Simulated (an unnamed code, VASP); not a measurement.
SnO: VASP beside the unnamed code

```xyz
4
Lattice="3.5911 0.0000 0.0000 0.0000 3.5911 0.0000 0.0000 0.0000 5.2140" Properties=species:S:1:pos:R:3 pbc="T T T"
Sn    0.0000    1.7955    1.2813
Sn    1.7955    0.0000    3.9327
O     0.0000    0.0000    0.0000
O     1.7955    1.7955    0.0000
```

Alike in both runs: task single point; functional LDA; k mesh 10 × 10 × 8; occupations gaussian, width 0.15 eV; no spin polarisation.

|  | VASP | unnamed code |
| --- | --- | --- |
| version | VASP 6.6.1 | unnamed code |
| potentials or method | VASP PAW LDA potentials, release 64 (Sn_d, O) | scalar-relativistic, plane waves, PAW |
| plane-wave cutoff (eV) | 520 | 520 |
| valence electrons in the cell | 40 | 40 |

VASP gave:

* gap on the k mesh at the Fermi level (eV): none
* pressure (GPa): 0.5
* traceless stress, the component that is largest in VASP (GPa): -10.66
* rms of the force components (eV/Å): 0.550

Which values does the unnamed code return?

gap on the k mesh at the Fermi level (eV): none; pressure (GPa): 0.2; traceless stress, the component that is largest in VASP (GPa): -10.72; rms of the force components (eV/Å): 0.598.

LDA's correlation is that of Perdew and Zunger in VASP and of Perdew and Wang (1992) in the unnamed code. Atom by atom the forces differ by 0.048 eV/Å (rms over components). A gap of «none» marks a metal or a gap that the smearing closes.

How long it took:

- unnamed code: 6.9 s of wall time on 1 thread of an Intel Xeon 6975P-C (Granite Rapids), started by `dft run input.yaml --threads 1 --pin off --max-ram 2048MiB --backend cpu --events-out ev --progress --plain --runs-dir out`.

Each time is that of a single run on a shared host, so it is rough. A time includes anything else that the run computed. The unnamed code was a development build.
